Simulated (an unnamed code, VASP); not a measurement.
**Two plane-wave programs on CdTe**

```
Cd Te
1.0
     0.00000    3.37835    3.37835
     3.37835    0.00000    3.37835
     3.37835    3.37835    0.00000
Cd Te
1 1
Cartesian
  0.0000 0.0000 0.0000
  1.6892 1.6892 1.6892
```

Change from the starting cell: hydrostatic strain +3.0%.

Alike in both runs: task single point; functional HSE06; k mesh 4 × 4 × 4; no spin polarisation.

|  | VASP | unnamed code |
| --- | --- | --- |
| version | VASP 6.6.1 | unnamed code |
| potentials or method | VASP PAW PBE potentials, release 64 (Cd, Te) | plane waves, PAW |
| plane-wave cutoff (eV) | 520 | 420 |
| occupations | gaussian, width 0.01 eV | fixed |
| valence electrons in the cell | 18 | 36 |

The unnamed code gave:

```
gap on the k mesh at the Fermi level (eV) : 1.23
pressure (GPa)                            : -2.7
```

Q: Which values does VASP return?

A: gap on the k mesh at the Fermi level (eV): 1.15; pressure (GPa): -2.7.

VASP's potentials hold 18 valence electrons a cell and the unnamed code's 36, so a difference there can come from the potentials and not from the codes. The unnamed code's warnings: stress exchange threshold loose, stress scf threshold loose.

Spin-orbit coupling is off throughout.

How long it took:

|  | VASP | unnamed code |
| --- | --- | --- |
| wall time | not given | 10 s |
| run on | 1 core | 2 threads |
| processor | Intel Xeon Platinum 8488C (Sapphire Rapids) | AMD EPYC 7R13 (Zen 3) |
| GPUs | none | 1 NVIDIA H100 GPU |
| launch command | `mpirun -np 1 vasp_std > vasp.out` | not recorded |

Each time is that of a single run on a shared host, so it is rough. A run may also have computed things that aren't shown. The unnamed code was a development build. These times show the scale of the cost.
